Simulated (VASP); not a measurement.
Input of a VASP 6.6.1 run:

File INCAR:

```
PREC = Accurate
ENCUT = 520
EDIFF = 1E-6
ISMEAR = -1
SIGMA = 0.1
LREAL = F
LASPH = T
NELM = 100
ALGO = Normal
ISIF = 2
LWAVE = F
LCHARG = F
NBANDS = 28
```

File KPOINTS:

```
regular mesh
0
Gamma
  9 9 9
```

POSCAR

```
Ni
1.0
    3.5238700000      0.0000000000      0.0000000000
    0.0000000000      3.5238700000      0.0000000000
    0.0000000000      0.0000000000      3.5238700000
Ni
4
Direct
    0.0000000000      0.0000000000      0.0000000000
    0.5000000000      0.5000000000      0.0000000000
    0.5000000000      0.0000000000      0.5000000000
    0.0000000000      0.5000000000      0.5000000000
```

Potentials or basis: VASP PAW LDA potentials, release 64 (Ni).

The run is started by

```sh
$ cat potpaw_LDA.64/Ni/POTCAR > POTCAR
$ mpirun -np 1 vasp_std > vasp.out
```

What does it give for the pressure?

-18.2 GPa.

Predict the band gap on the k mesh.

zero (bands 20 and 21 overlap by 0.35 eV).

Caveat: the cell stands under tension; the run has no spin polarisation. Spin polarisation is off, so any magnetic state and its effect on volume and gap are missing.

Time and hardware: the LDA single point behind this (4 atoms in its input) took 32 s (wall time) on one MPI rank of Intel Xeon Platinum 8375C (Ice Lake). The host was shared with other jobs.
